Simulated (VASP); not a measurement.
# HfBi3O (P4/mmm) in VASP: single point with PBE

Aim: the single point of HfBi3O with PBE.

Everything below comes from runs of VASP 6.6.1. Logs are shortened: lines on timing, memory, paths and dates and some standing lists are left out, and cuts for length are marked.

## Step 1: The cell of the first run

The structure is tetragonal, space group P4/mmm (No. 123). The conventional cell has a = 5.650 Å, b = 5.650 Å, c = 4.028 Å, α = 90.00°, β = 90.00°, γ = 90.00°. Within 2.7 Å of Hf (site symmetry 4/mmm) lie 2 O at 2.01 Å. Bi (site symmetry mmm) has 2 O at 2.82 Å and 4 Hf at 3.47 Å and 4 Bi at 3.47 Å within 3.7 Å. Within 4.6 Å of Bi (site symmetry 4/mmm) lie 10 Bi at 3.47 to 4.03 Å and 4 Hf at 3.99 Å and 8 O at 4.47 Å. O (site symmetry 4/mmm) has 2 Hf at 2.01 Å within 2.7 Å.

## Step 2: Single point, PBE

The input, INCAR:

```
SYSTEM = HfBi3O
PREC = Accurate ; ENCUT = 600
EDIFF = 1E-6 ; ISMEAR = 0
SIGMA = 0.2 ; LREAL = .FALSE.
LASPH = .TRUE. ; NELM = 120
ALGO = Normal ; ISIF = 2
LWAVE = .FALSE. ; LCHARG = .FALSE.
GGA = PE ; NBANDS = 38
GGA_COMPAT = .FALSE.
```

The input, KPOINTS:

```
regular mesh
0
G
  3 3 4
  0 0 0
```

The input, POSCAR:

```
HfBi3O
1.0
    5.6497664849      0.0000000000      0.0000000000
    0.0000000000      5.6497664849      0.0000000000
    0.0000000000      0.0000000000      4.0277119533
Hf Bi O
1 3 1
Direct
    0.0000000000      0.0000000000      0.0000000000
    0.0000000000      0.5000000000      0.5000000000
    0.5000000000      0.0000000000      0.5000000000
    0.5000000000      0.5000000000      0.0000000000
    0.0000000000      0.0000000000      0.5000000000
```

Potentials or basis: VASP PAW PBE potentials, release 64 (Hf_pv, Bi_d, O).

Run with:

```sh
cat potpaw_PBE.64/Hf_pv/POTCAR potpaw_PBE.64/Bi_d/POTCAR potpaw_PBE.64/O/POTCAR > POTCAR
mpirun -np 1 vasp_std > vasp.out
```

OUTCAR:

```text
SYSTEM = HfBi3O
   PREC = Accurate
   ENCUT = 600
   EDIFF = 1E-6
   ISMEAR = 0
   LREAL = .FALSE.
   LASPH = .TRUE.
   NELM = 120
   ISIF = 2
   GGA = PE

 ion  position               nearest neighbor table
   1  0.000  0.000  0.000-   5 2.01   5 2.01   2 3.47   2 3.47   3 3.47   3 3.47   2 3.47   2 3.47
                             3 3.47   3 3.47
   2  0.000  0.500  0.500-   5 2.82   5 2.82   1 3.47   1 3.47   4 3.47   1 3.47   4 3.47   1 3.47
                             4 3.47   4 3.47
   3  0.500  0.000  0.500-   5 2.82   5 2.82   1 3.47   1 3.47   4 3.47   4 3.47   4 3.47   1 3.47
                             4 3.47   1 3.47
   4  0.500  0.500  0.000-   2 3.47   3 3.47   2 3.47   3 3.47   3 3.47   3 3.47   2 3.47   2 3.47

   5  0.000  0.000  0.500-   1 2.01   1 2.01   3 2.82   2 2.82   2 2.82   3 2.82

  LATTYP: Found a simple tetragonal cell.
 ALAT       =     5.6497664849
 C/A-ratio  =     0.7128988365

  Lattice vectors:

 A1 = (   5.6497664849,   0.0000000000,   0.0000000000)
 A2 = (   0.0000000000,   5.6497664849,   0.0000000000)
 A3 = (   0.0000000000,   0.0000000000,   4.0277119533)

Analysis of symmetry for initial positions (statically):
=====================================================================
 Subroutine PRICEL returns:
 Original cell was already a primitive cell.

 Routine SETGRP: Setting up the symmetry group for a
 simple tetragonal supercell.

 Subroutine GETGRP returns: Found 16 space group operations
 (whereof 16 operations were pure point group operations)
 out of a pool of 16 trial point group operations.

The static configuration has the point symmetry D_4h.

Analysis of symmetry for dynamics (positions and initial velocities):
=====================================================================
 Subroutine PRICEL returns:
 Original cell was already a primitive cell.

 Routine SETGRP: Setting up the symmetry group for a
 simple tetragonal supercell.

 Subroutine GETGRP returns: Found 16 space group operations
 (whereof 16 operations were pure point group operations)
 out of a pool of 16 trial point group operations.

The dynamic configuration has the point symmetry D_4h.

 Subroutine INISYM returns: Found 16 space group operations
 (whereof 16 operations are pure point group operations),
 and found     1 'primitive' translations

----------------------------------------------------------------------------------------

                                     Primitive cell

[... 82 lines left out ...]
   EDIFFG = 0.1E-04   stopping-criterion for IOM
   NSW    =      0    number of steps for IOM
   IBRION =     -1    ionic relax: 0-MD 1-quasi-New 2-CG
   NFREE  =      0    steps in history (QN), initial steepest desc. (CG)
   ISIF   =      2    stress and relaxation
   ISYM   =      2    0-nonsym 1-usesym 2-fastsym
   POTIM  = 0.5000    time-step for ionic-motion
   TEBEG  =    0.0;   TEEND  =   0.0 temperature during run
   PSTRESS=    0.0 pullay stress
   NELECT =      61.0000    total number of electrons
   NUPDOWN=      -1.0000    fix difference up-down
   EMIN   =  10.00;   EMAX   =-10.00  energy-range for DOS
   EFERMI =   0.00;   METHOD = LEGACY
   ISMEAR =     0;   SIGMA  =   0.20  broadening in eV -4-tet -1-fermi 0-gaus
   EFERMI_NEDOS =   21; number of points for ismear=-14 and -15
   IALGO  =     38    algorithm
   IMIX   =      4    mixing-type and parameters
     AMIX     =   0.40;   BMIX     =  1.00
     AMIX_MAG =   1.60;   BMIX_MAG =  1.00
  volume/ion in A,a.u.               =      25.71       173.52
  Fermi-wavevector in a.u.,A,eV,Ry     =   1.276865  2.412925 22.182723  1.630384
  Thomas-Fermi vector in A             =   2.409497
   LORBIT       =      0    0 simple, 1 ext, 2 COOP (PROOUT), +10 PAW based schemes
   GGA     = PE    functional components
   LHFCALC =     F    Hartree Fock is set to
   AEXX    =    0.0000 exact exchange contribution
   IVDW    =     0    specifies the selected vdW correction
   LEPSILON=     F    determine dielectric tensor
   LRPA    =     F    only Hartree local field effects (RPA)
 non-spin polarized calculation
 Gauss-broadening in eV      SIGMA  =   0.20
  energy-cutoff  :      600.00
  volume of cell :      128.56
 maximum number of plane-waves:      4324
 NGX is ok and might be reduce to    48

 number of electron      61.0000024 magnetization

 Free energy of the ion-electron system (eV)
  ---------------------------------------------------
  ext. energy  EPLUGINS =         0.00000000
  ---------------------------------------------------
  free energy    TOTEN  =       -29.04938667 eV

  energy without entropy =      -28.97071128  energy(sigma->0) =      -29.01004898

 E-fermi :   7.1232     XC(G=0): -10.3337

 val. band max:        7.1051832380   @ k =   0.0000   0.0000   0.0000
 cond. band min:       7.1597949311   @ k =   0.3333   0.0000   0.0000
 fundamental gap:      0.0546116930
 Fermi energy:         7.1232108243

 k-point     1 :       0.0000    0.0000    0.0000
  band No.  band energies     occupation
      1     -24.9472      2.00000
      2     -24.9334      2.00000
      3     -24.9334      2.00000
      4     -16.1322      2.00000
      5     -16.1173      2.00000
      6     -16.1173      2.00000
[... 358 lines left out ...]
     37       9.4600      0.00000
     38      10.8251      0.00000

------------------------ aborting loop because EDIFF is reached ----------------------------------------

  FORCE on cell =-STRESS in cart. coord.  units (eV):
  Direction    XX          YY          ZZ          XY          YZ          ZX
  --------------------------------------------------------------------------------------
  -------------------------------------------------------------------------------------
  Total        0.1047835      0.1047835     -0.7391446      0.0000000     -0.0000000      0.0000000
  in kB        1.3058228      1.3058228     -9.2112934      0.0000000     -0.0000000      0.0000000
  external PRESSURE =      -2.1998826 kB  Pullay stress =       0.0000000 kB

 VOLUME and BASIS-vectors are now :
 -----------------------------------------------------------------------------
  energy-cutoff  :      600.00
  volume of cell :      128.56
      direct lattice vectors                 reciprocal lattice vectors
     5.649766485  0.000000000  0.000000000     0.176998466  0.000000000  0.000000000
     0.000000000  5.649766485  0.000000000     0.000000000  0.176998466  0.000000000
     0.000000000  0.000000000  4.027711953     0.000000000  0.000000000  0.248279920

 POSITION                                       TOTAL-FORCE (eV/Angst)
 -----------------------------------------------------------------------------------
      0.00000      0.00000      0.00000         0.000000      0.000000      0.000000
      0.00000      2.82488      2.01386         0.000000      0.000000      0.000000
      2.82488      0.00000      2.01386         0.000000      0.000000      0.000000
      2.82488      2.82488      0.00000         0.000000      0.000000      0.000000
      0.00000      0.00000      2.01386         0.000000      0.000000      0.000000
 -----------------------------------------------------------------------------------
    total drift:                                0.000000      0.000000     -0.000000

  FREE ENERGIE OF THE ION-ELECTRON SYSTEM (eV)
  ---------------------------------------------------
  free  energy   TOTEN  =       -29.0493866740 eV

  energy  without entropy=      -28.9707112815  energy(sigma->0) =      -29.01004898
```

OSZICAR:

```text
N       E                     dE             d eps       ncg     rms          rms(c)
DAV:   1     0.733326691129E+03    0.73333E+03   -0.33564E+04   684   0.205E+03
DAV:   2     0.636725960939E+02   -0.66965E+03   -0.65181E+03   684   0.564E+02
DAV:   3    -0.276837897682E+02   -0.91356E+02   -0.88247E+02   820   0.205E+02
DAV:   4    -0.326056781534E+02   -0.49219E+01   -0.48606E+01   776   0.467E+01
DAV:   5    -0.328493062836E+02   -0.24363E+00   -0.24337E+00   924   0.101E+01    0.404E+01
DAV:   6    -0.293382823283E+02    0.35110E+01   -0.20759E+01   872   0.250E+01    0.331E+01
DAV:   7    -0.290923237713E+02    0.24596E+00   -0.40372E+00   720   0.954E+00    0.215E+01
DAV:   8    -0.290768154612E+02    0.15508E-01   -0.66957E-01   790   0.450E+00    0.692E+00
DAV:   9    -0.290502209634E+02    0.26594E-01   -0.10716E-01   836   0.195E+00    0.550E-01
DAV:  10    -0.290494842003E+02    0.73676E-03   -0.79176E-03   828   0.616E-01    0.376E-01
DAV:  11    -0.290493979436E+02    0.86257E-04   -0.10893E-03   924   0.336E-01    0.866E-02
DAV:  12    -0.290493932651E+02    0.46785E-05   -0.20692E-04   784   0.122E-01    0.473E-02
DAV:  13    -0.290493872378E+02    0.60273E-05   -0.24355E-05   952   0.419E-02    0.560E-03
DAV:  14    -0.290493866740E+02    0.56379E-06   -0.13867E-06   566   0.117E-02
   1 F= -.29049387E+02 E0= -.29010049E+02  d E =-.786754E-01
```

stdout:

```text
POSCAR found type information on POSCAR HfBiO
 POSCAR found :  3 types and       5 ions
 scaLAPACK will be used
 LDA part: xc-table for (Slater+PW92), standard interpolation
 POSCAR, INCAR and KPOINTS ok, starting setup
 FFT: planning ... GRIDC
 FFT: planning ... GRID_SOFT
 FFT: planning ... GRID
 WAVECAR not read
 entering main loop
```

Wall time 53 s (1 thread of Intel Xeon 8481C, shared host); peak memory 0.28 GiB.

What came out:

| Property | Result |
| --- | --- |
| Free energy | -29.0494 eV |
| Pressure | -0.2 GPa |
| Band gap on the k mesh | zero (an odd number of electrons rules out a gap without spin polarisation) |

Caveat: the k points lie up to 0.39 Å⁻¹ apart, too coarse for converged energies and pressures of a metal; spin-orbit coupling is left out, which moves the levels of the heavy elements.

The gap in the log of VASP goes by the Fermi energy; the results here count the filled bands.